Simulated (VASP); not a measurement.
# PaGeRh (P-6m2) in VASP: notebook, part 2 of 2

VASP 6.6.1. The steps go on from the part before.

### Step 4. Single point, PBEsol, collinear spin

This run uses another cell than the first one, of 18.44 Å³/atom.

INCAR reads:

```
SYSTEM = PaGeRh
PREC     = Accurate       ! precision mode
ENCUT    = 520            ! plane-wave cutoff, eV
EDIFF    = 1E-6           ! SCF threshold, eV
ISMEAR   = 0              ! smearing method
SIGMA    = 0.05           ! smearing width, eV
LREAL    = .False.        ! projectors in reciprocal space
LASPH    = .True.         ! aspherical terms in the spheres
NELM     = 150            ! most SCF steps
ALGO     = Normal         ! electronic algorithm
ISIF     = 2              ! what is computed and relaxed
LWAVE    = .False.        ! write WAVECAR
LCHARG   = .False.        ! write CHGCAR
ISPIN    = 2              ! spin polarisation
MAGMOM   = 0.05 0 0       ! initial moments
LORBIT   = 11             ! projections on sites
LMAXMIX  = 6              ! l up to which the mixer works
GGA      = PS             ! functional
NBANDS   = 32             ! bands
```

KPOINTS reads:

```
Automatic mesh
0
Gamma
  8 8 10
  0 0 0
```

POSCAR reads:

```
PaGeRh
1.0
    4.3539231803      0.0000000000      0.0000000000
   -2.1769615902      3.7706080803      0.0000000000
    0.0000000000      0.0000000000      3.3690165607
Pa Rh Ge
1 1 1
Direct
    0.0000000000      0.0000000000      0.0000000000
    0.6666666667      0.3333333333      0.5000000000
    0.3333333333      0.6666666667      0.5000000000
```

Potentials or basis: VASP PAW PBE potentials, release 64 (Pa, Rh_pv, Ge_d).

Command:

```sh
$ cat potpaw_PBE.64/Pa/POTCAR potpaw_PBE.64/Rh_pv/POTCAR potpaw_PBE.64/Ge_d/POTCAR > POTCAR
$ mpirun -np 1 vasp_std > vasp.out
```

OUTCAR:

```text
SYSTEM = PaGeRh
   PREC = Accurate
   ENCUT = 520
   EDIFF = 1E-6
   ISMEAR = 0
   LREAL = .False.
   LASPH = .True.
   NELM = 150
   ISIF = 2
   ISPIN = 2
   LORBIT = 11
   GGA = PS

 ion  position               nearest neighbor table
   1  0.000  0.000  0.000-   2 3.03   3 3.03   2 3.03   3 3.03   2 3.03   2 3.03   3 3.03   3 3.03
                             2 3.03   2 3.03   3 3.03   3 3.03
   2  0.667  0.333  0.500-   3 2.51   3 2.51   3 2.51   1 3.03   1 3.03   1 3.03   1 3.03   1 3.03
                             1 3.03
   3  0.333  0.667  0.500-   2 2.51   2 2.51   2 2.51   1 3.03   1 3.03   1 3.03   1 3.03   1 3.03
                             1 3.03

  LATTYP: Found a hexagonal cell.
 ALAT       =     4.3539231803
 C/A-ratio  =     0.7737887007

  Lattice vectors:

 A1 = (   4.3539231803,   0.0000000000,   0.0000000000)
 A2 = (  -2.1769615902,   3.7706080803,   0.0000000000)
 A3 = (   0.0000000000,   0.0000000000,   3.3690165607)

Analysis of symmetry for initial positions (statically):
=====================================================================
 Subroutine PRICEL returns:
 Original cell was already a primitive cell.

 Routine SETGRP: Setting up the symmetry group for a
 hexagonal supercell.

 Subroutine GETGRP returns: Found 12 space group operations
 (whereof 12 operations were pure point group operations)
 out of a pool of 24 trial point group operations.

The static configuration has the point symmetry D_3h.

Analysis of symmetry for dynamics (positions and initial velocities):
=====================================================================
 Subroutine PRICEL returns:
 Original cell was already a primitive cell.

 Routine SETGRP: Setting up the symmetry group for a
 hexagonal supercell.

 Subroutine GETGRP returns: Found 12 space group operations
 (whereof 12 operations were pure point group operations)
 out of a pool of 24 trial point group operations.

The dynamic configuration has the point symmetry D_3h.

Analysis of structural, dynamic, and magnetic symmetry:
=====================================================================
 Subroutine PRICEL returns:
 Original cell was already a primitive cell.

 Routine SETGRP: Setting up the symmetry group for a
 hexagonal supercell.

 Subroutine GETGRP returns: Found 12 space group operations
 (whereof 12 operations were pure point group operations)
 out of a pool of 24 trial point group operations.

The overall configuration has the point symmetry D_3h.

 Subroutine INISYM returns: Found 12 space group operations
 (whereof 12 operations are pure point group operations),
 and found     1 'primitive' translations

----------------------------------------------------------------------------------------

                                     Primitive cell

  volume of cell :      55.3089

  direct lattice vectors                    reciprocal lattice vectors
     4.353923180  0.000000000  0.000000000     0.229677915  0.132604606  0.000000000
    -2.176961590  3.770608080  0.000000000     0.000000000  0.265209213  0.000000000
     0.000000000  0.000000000  3.369016561     0.000000000  0.000000000  0.296822524
[... 78 lines left out ...]
   ISTART =      0    job   : 0-new  1-cont  2-samecut
   ICHARG =      2    charge: 1-file 2-atom 10-const
   ISPIN  =      2    spin polarized calculation?
   LNONCOLLINEAR =      F non collinear calculations
   LSORBIT =      F    spin-orbit coupling
   LASPH  =      T    aspherical Exc in radial PAW
   ENCUT  =  520.0 eV  38.22 Ry    6.18 a.u.   8.10  8.10  6.26*2*pi/ulx,y,z
   NELM   =    150;   NELMIN=  2; NELMDL= -5     # of ELM steps
   EDIFF  = 0.1E-05   stopping-criterion for ELM
   LREAL  =      F    real-space projection
   EDIFFG = 0.1E-04   stopping-criterion for IOM
   NSW    =      0    number of steps for IOM
   IBRION =     -1    ionic relax: 0-MD 1-quasi-New 2-CG
   NFREE  =      0    steps in history (QN), initial steepest desc. (CG)
   ISIF   =      2    stress and relaxation
   ISYM   =      2    0-nonsym 1-usesym 2-fastsym
   POTIM  = 0.5000    time-step for ionic-motion
   TEBEG  =    0.0;   TEEND  =   0.0 temperature during run
   PSTRESS=    0.0 pullay stress
   NELECT =      42.0000    total number of electrons
   NUPDOWN=      -1.0000    fix difference up-down
   EMIN   =  10.00;   EMAX   =-10.00  energy-range for DOS
[... 5 lines left out ...]
     AMIX     =   0.40;   BMIX     =  1.00
     AMIX_MAG =   1.60;   BMIX_MAG =  1.00
  volume/ion in A,a.u.               =      18.44       124.41
  Fermi-wavevector in a.u.,A,eV,Ry     =   1.493572  2.822442 30.351296  2.230757
  Thomas-Fermi vector in A             =   2.605955
   LORBIT       =     11    0 simple, 1 ext, 2 COOP (PROOUT), +10 PAW based schemes
   GGA     = PS    functional components
   LHFCALC =     F    Hartree Fock is set to
   AEXX    =    0.0000 exact exchange contribution
   IVDW    =     0    specifies the selected vdW correction
   LEPSILON=     F    determine dielectric tensor
   LRPA    =     F    only Hartree local field effects (RPA)
 spin polarized calculation
 Gauss-broadening in eV      SIGMA  =   0.05
  energy-cutoff  :      520.00
  volume of cell :       55.31
 maximum number of plane-waves:      1507
   NGX = 17   NGY = 17   NGZ = 13

 number of electron      42.0000012 magnetization      -0.0000047

 number of electron      42.0000012 magnetization       0.0000105

 Free energy of the ion-electron system (eV)
  ---------------------------------------------------
  ext. energy  EPLUGINS =         0.00000000
  ---------------------------------------------------
  free energy    TOTEN  =       -25.81991430 eV

  energy without entropy =      -25.81724216  energy(sigma->0) =      -25.81857823

 E-fermi :  11.0091     XC(G=0): -12.6678

 val. band max:       10.9940520853   @ k =   0.2500   0.2500   0.1000
 cond. band min:      11.0202983942   @ k =   0.3750   0.1250   0.5000
 fundamental gap:      0.0262463088
 Fermi energy:        11.0090604192

 spin component 1

 k-point     1 :       0.0000    0.0000    0.0000
  band No.  band energies     occupation
      1     -35.3876      1.00000
      2     -35.3876      1.00000
      3     -35.2328      1.00000
      4     -31.1025      1.00000
      5     -12.9983      1.00000
      6     -12.9741      1.00000
[... 829 lines left out ...]
     31      15.1852      0.00000
     32      16.3004      0.00000

 [... further k-points ...]

 spin component 2

 k-point     1 :       0.0000    0.0000    0.0000
  band No.  band energies     occupation
      1     -35.3876      1.00000
      2     -35.3876      1.00000
      3     -35.2328      1.00000
      4     -31.1025      1.00000
      5     -12.9983      1.00000
      6     -12.9741      1.00000
[... 829 lines left out ...]
     31      15.1852      0.00000
     32      16.3004      0.00000

 [... further k-points ...]

------------------------ aborting loop because EDIFF is reached ----------------------------------------

  FORCE on cell =-STRESS in cart. coord.  units (eV):
  Direction    XX          YY          ZZ          XY          YZ          ZX
  --------------------------------------------------------------------------------------
  -------------------------------------------------------------------------------------
  Total       -0.0259538     -0.0259538      0.0404177      0.0000000     -0.0000000     -0.0000000
  in kB       -0.7518250     -0.7518250      1.1708106      0.0000000     -0.0000000     -0.0000000
  external PRESSURE =      -0.1109465 kB  Pullay stress =       0.0000000 kB

 VOLUME and BASIS-vectors are now :
 -----------------------------------------------------------------------------
  energy-cutoff  :      520.00
  volume of cell :       55.31
      direct lattice vectors                 reciprocal lattice vectors
     4.353923180  0.000000000  0.000000000     0.229677915  0.132604606  0.000000000
    -2.176961590  3.770608080  0.000000000     0.000000000  0.265209213  0.000000000
     0.000000000  0.000000000  3.369016561     0.000000000  0.000000000  0.296822524

 POSITION                                       TOTAL-FORCE (eV/Angst)
 -----------------------------------------------------------------------------------
      0.00000      0.00000      0.00000        -0.000000      0.000000      0.000000
      2.17696      1.25687      1.68451        -0.000000     -0.000000      0.000000
     -0.00000      2.51374      1.68451         0.000000     -0.000000      0.000000
 -----------------------------------------------------------------------------------
    total drift:                                0.000002     -0.000001     -0.000000

  FREE ENERGIE OF THE ION-ELECTRON SYSTEM (eV)
  ---------------------------------------------------
  free  energy   TOTEN  =       -25.8199142989 eV

  energy  without entropy=      -25.8172421585  energy(sigma->0) =      -25.81857823

 total charge

# of ion       s       p       d       f       tot
--------------------------------------------------
    1        2.182   5.930   1.348   1.279  10.739
    2        0.432   6.282   7.234   0.000  13.948
    3        1.136   1.322  10.066   0.000  12.524
--------------------------------------------------
tot          3.750  13.534  18.648   1.279  37.211

 magnetization (x)

# of ion       s       p       d       f       tot
--------------------------------------------------
    1        0.000  -0.000  -0.000  -0.000  -0.000
    2       -0.000   0.000  -0.000   0.000  -0.000
    3       -0.000   0.000  -0.000   0.000   0.000
--------------------------------------------------
tot          0.000   0.000  -0.000  -0.000  -0.000
```

It took 2 min on 1 thread of Intel Xeon 6975P-C (Granite Rapids), shared host; peak memory 0.34 GiB.

Results:

- Free energy: -25.8199 eV
- Pressure: 0.0 GPa
- Band gap on the k mesh: zero (filled and empty bands overlap)
- Net moment: 0.00 μB per cell
- Valence electrons inside the program's atomic spheres: Pa 10.74; Rh 13.95; Ge 12.52

Levels at points of the mesh, in eV from the Fermi level:
Spin up:
| k point | band 18 | band 19 | band 20 | band 21 | band 22 | band 23 | band 24 | band 25 |
| --- | --- | --- | --- | --- | --- | --- | --- | --- |
| (0.00, 0.00, 0.00) | -2.45 | -1.28 | -0.84 | -0.84 | 0.64 | 0.93 | 0.93 | 1.17 |
| (0.50, 0.00, 0.00) | -2.53 | -2.49 | -0.72 | 0.06 | 0.77 | 0.87 | 0.90 | 1.01 |
| (0.00, 0.00, 0.50) | -3.47 | -0.93 | -0.24 | -0.24 | 0.24 | 0.94 | 1.29 | 1.54 |
| (0.50, 0.00, 0.50) | -2.68 | -1.77 | -1.28 | -0.43 | 0.13 | 0.74 | 1.02 | 1.05 |
Spin down:
```tsv
k point	band 17	band 18	band 19	band 20	band 21	band 22	band 23	band 24	band 25	band 26
(0.00, 0.00, 0.00)	-2.45	-2.45	-1.28	-0.84	-0.84	0.64	0.93	0.93	1.17	1.24
(0.50, 0.00, 0.00)	-2.86	-2.53	-2.49	-0.72	0.06	0.77	0.87	0.90	1.01	1.26
(0.00, 0.00, 0.50)	-3.47	-3.47	-0.93	-0.24	-0.24	0.24	0.94	1.29	1.54	1.54
(0.50, 0.00, 0.50)	-2.94	-2.68	-1.77	-1.28	-0.43	0.13	0.74	1.02	1.05	1.29
```

Caveat: the PAW data sets were made with another functional, which shifts forces and pressure a little; spin-orbit coupling is left out, which moves the levels of the heavy elements.

### Step 5. Overview

| cell | k mesh | gap on the mesh (eV) | pressure (GPa) | moment (μB) |
| --- | --- | --- | --- | --- |
| a = 4.359, b = 4.359, c = 3.392 Å, angles 90.0, 90.0, 120.0°, 3 atoms | 8 × 8 × 10 | none | -1.4 | 0.00 |
| a = 4.216, b = 4.216, c = 4.540 Å, angles 90.0, 90.0, 120.0°, 3 atoms | 6 × 6 × 4 | none | -16.3 | 0.00 |
| a = 4.354, b = 4.354, c = 3.369 Å, angles 90.0, 90.0, 120.0°, 3 atoms | 8 × 8 × 10 | none | 0.0 | 0.00 |

Alike in all rows: task single point; level PBEsol; potentials or basis VASP PAW PBE potentials, release 64 (Pa, Rh_pv, Ge_d); spin collinear; cutoff (eV) 520; smearing gaussian 0.05 eV.

Caveats: the PAW data sets were made with another functional, which shifts forces and pressure a little; spin-orbit coupling is left out, which moves the levels of the heavy elements; the stress differs along the axes, from -26 to -11 GPa (at least some runs).

Total energies depend on the potentials used, so only differences within one code and one set of settings carry meaning.

The gap in the log of VASP goes by the Fermi energy; the results here count the filled bands.